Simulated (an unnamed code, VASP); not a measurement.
One calculation of Au, two programs

The input INCAR:

```
PREC = Accurate ; ENCUT = 520
EDIFF = 1E-6 ; ISMEAR = 0
SIGMA = 0.15 ; LREAL = F
LASPH = T ; NELM = 100
ALGO = Fast ; ISIF = 2
LWAVE = F ; LCHARG = T
GGA = PS ; LELF = T
LVHAR = T ; NBANDS = 18
```

Contents of KPOINTS:

```
regular mesh
0
Gamma
  24 24 12
```

The input POSCAR:

```
Au
1.0
    2.8651901210      0.0000000000      0.0000000000
   -1.4325950605      2.4813274315      0.0000000000
    0.0000000000      0.0000000000      4.6708135634
Au
2
Direct
    0.3333333333      0.6666666667      0.7500000000
    0.6666666667      0.3333333333      0.2500000000
```

Input for the unnamed code:

```yaml
crystal:
  lattice:
    - [2.865190121, 0.0, 0.0]
    - [-1.4325950605, 2.4813274315, 0.0]
    - [0.0, 0.0, 4.6708135634]
  atoms:
    - { symbol: Au, position: [0.3333333333, 0.6666666667, 0.75] }
    - { symbol: Au, position: [0.6666666667, 0.3333333333, 0.25] }
basis:
  ecutwfc: 420
kpoints:
  mp_grid: { grid: [24, 24, 12] }
hamiltonian:
  xc: pbesol
scf:
  occupations: { method: gaussian, width: 0.15 }
output:
  forces: true
  stress: true
  eigenvalues: true
```

Change from the starting cell: strain +0.000 along x and y, -0.025 along z, atoms carried along.

Alike in both runs: task single point; functional PBEsol; k mesh 24 × 24 × 12; occupations gaussian, width 0.15 eV; no spin polarisation.

```csv
,VASP,unnamed code
version,VASP 6.6.1,unnamed code
potentials or method,"VASP PAW PBE potentials, release 64 (Au)","scalar-relativistic, plane waves, PAW"
plane-wave cutoff (eV),520,420
valence electrons in the cell,22,38
```

The unnamed code gave:

| Quantity | Value |
| --- | --- |
| gap on the k mesh at the Fermi level (eV) | none |
| pressure (GPa) | 4.7 |
| traceless stress, the component that is largest in VASP (GPa) | 1.79 |

Task: Which values does VASP return?

Result: gap on the k mesh at the Fermi level (eV): none; pressure (GPa): 4.5; traceless stress, the component that is largest in VASP (GPa): 1.77.

VASP's potentials were made for PBE, not for PBEsol. A gap of «none» marks a metal or a gap that the smearing closes. VASP's potentials hold 22 valence electrons a cell and the unnamed code's 38, so a difference there can come from the potentials and not from the codes.

Spin-orbit coupling is off throughout.

Time and hardware:

- unnamed code: 3.5 s of wall time on 2 threads of an Intel Xeon 6975P-C (Granite Rapids), started by `dft run input.yaml --threads 2 --pin off --max-ram 5120MiB --backend cpu --events-out ev --progress --plain --runs-dir out`.

Each time is that of a single run on a shared host, so it is rough. A run may also have computed things that aren't shown. The unnamed code was a development build.
